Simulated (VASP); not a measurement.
# BeTe: single point with PBE

BeTe:

```
Be Te
1.0
     0.00000    5.67627    5.67627
     5.67627    0.00000    5.67627
     5.67627    5.67627    0.00000
Be Te
8 8
Direct
  0.00134 0.98816 0.01082
  0.99805 0.99189 0.50511
  0.98107 0.50009 0.01204
  0.00520 0.50381 0.50312
  0.49248 0.01490 0.99074
  0.49498 0.00331 0.49426
  0.49364 0.49249 0.01466
  0.50477 0.51006 0.49525
  0.12470 0.12559 0.12589
  0.12340 0.12744 0.62478
  0.12647 0.62351 0.12395
  0.12179 0.61862 0.63311
  0.62674 0.12515 0.12371
  0.62848 0.12468 0.62215
  0.61899 0.62907 0.13204
  0.62384 0.63354 0.61749
```

| Property | Result |
| --- | --- |
| Program | VASP 6.6.1 |
| Task | single point |
| Functional | PBE |
| Potentials or basis | VASP PAW PBE potentials, release 64 (Be, Te) |
| Cutoff | 520 eV |
| k mesh | 2 × 2 × 2 |
| Occupations | fermi-dirac, width 0.02 eV |
| Spin | no spin polarisation |

The pressure is 0.4 GPa, the largest force is 0.727 eV/Å and the band gap on the k mesh is 1.87 eV.

Forces in eV/Å, atoms in the order of the input:
```
Be   0.026 -0.364  0.487
Be   0.047  0.071  0.288
Be  -0.301  0.295  0.429
Be  -0.275 -0.432 -0.378
Be  -0.128  0.434 -0.070
Be   0.205  0.191  0.092
Be  -0.201 -0.241  0.610
Be  -0.010  0.135 -0.612
Te   0.141 -0.071 -0.305
Te   0.055  0.063 -0.261
Te   0.064  0.112 -0.419
Te   0.206  0.256  0.379
Te  -0.113 -0.077 -0.089
Te   0.095 -0.396  0.018
Te  -0.064 -0.637 -0.009
Te   0.255  0.662 -0.160
```

Stress tensor (GPa, compression positive):
```
 0.47 -0.19 -0.04
-0.19  0.42  0.16
-0.04  0.16  0.35
```

Levels at points of the mesh, in eV from the valence-band top:
```csv
k point,band 28,band 29,band 30,band 31,band 32,band 33,band 34,band 35,band 36,band 37
"(0.00, 0.00, 0.00)",-1.11,-1.02,-0.13,-0.07,0.00,1.87,1.92,1.97,2.52,2.61
"(0.50, 0.00, 0.00)",-1.93,-0.79,-0.72,-0.68,-0.63,2.81,2.83,2.88,2.93,2.95
"(0.00, 0.50, 0.00)",-1.96,-0.82,-0.78,-0.65,-0.62,2.77,2.81,2.83,2.92,2.95
"(0.00, 0.00, 0.50)",-1.94,-0.92,-0.74,-0.68,-0.63,2.75,2.79,2.84,2.86,2.90
"(0.50, 0.50, 0.50)",-1.89,-0.86,-0.82,-0.67,-0.56,2.79,2.80,2.84,2.85,2.89
"(0.50, 0.50, 0.00)",-1.62,-1.28,-1.27,-1.23,-1.14,2.52,2.54,3.59,3.62,3.63
"(0.00, 0.50, 0.50)",-1.66,-1.29,-1.26,-1.21,-1.14,2.53,2.53,3.59,3.62,3.63
"(0.50, 0.00, 0.50)",-1.68,-1.28,-1.28,-1.20,-1.17,2.53,2.54,3.60,3.62,3.65
```

It took 3.1 min on 1 thread of Intel(R) Xeon(R) Platinum 8488C (Sapphire Rapids), on a shared host, peak memory 0.5 GiB.

Caveat: the k points lie up to 0.48 Å⁻¹ apart; the atoms stand as in a frame of molecular dynamics; spin-orbit coupling is left out, which moves the levels of the heavy elements. PBE gaps usually lie below the measured ones, often by a third to a half.
